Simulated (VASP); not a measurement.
Set up this calculation in VASP 6.6.1, as the native input.

- Task: single point
- Functional: PBE
- Dispersion: D3(BJ)
- Potentials or basis: VASP PAW PBE potentials, release 64 (Zn, O)
- Cutoff: 520 eV
- k mesh: 9 × 9 × 1
- Occupations: gaussian, width 0.02 eV
- Spin: no spin polarisation
- Dipole correction: yes
- Further INCAR settings: ALGO = Normal; EDIFF = 1e-06; NBANDS = 16; NELMDL = -8

The structure of ZnO lies in POSCAR:

```
ZnO
1.0
    3.3600000000      0.0000000000      0.0000000000
   -1.6800000000      2.9098453567      0.0000000000
    0.0000000000      0.0000000000     28.0000000000
Zn O
1 1
Direct
    0.3333333333      0.6666666667      0.5101964286
    0.6666666667      0.3333333333      0.4898035714
```

One way to write it, as run:

INCAR

```
PREC = Accurate
ENCUT = 520
EDIFF = 1E-6
ISMEAR = 0
SIGMA = 0.02
LREAL = False
LASPH = True
NELM = 120
ALGO = Normal
ISIF = 2
LWAVE = False
LCHARG = False
LDIPOL = True
IDIPOL = 3
DIPOL = 0.5 0.5 0.500
GGA = PE
IVDW = 12
NBANDS = 16
GGA_COMPAT = False
NELMDL = -8
```

KPOINTS

```
regular mesh
0
Gamma
  9 9 1
```

Potentials or basis: VASP PAW PBE potentials, release 64 (Zn, O).

Run with:

```console
$ cat potpaw_PBE.64/Zn/POTCAR potpaw_PBE.64/O/POTCAR > POTCAR
$ mpirun -np 1 vasp_std > vasp.out
```

Results of the run:

```yaml
Largest_force: 2.170 eV/Å
Band_gap_on_the_k_mesh: 1.34 eV
Dispersion_energy_per_atom: -0.077 eV
```

It used 120 s of CPU time on 1 thread of Intel(R) Xeon(R) Processor (Emerald Rapids), on a shared host.
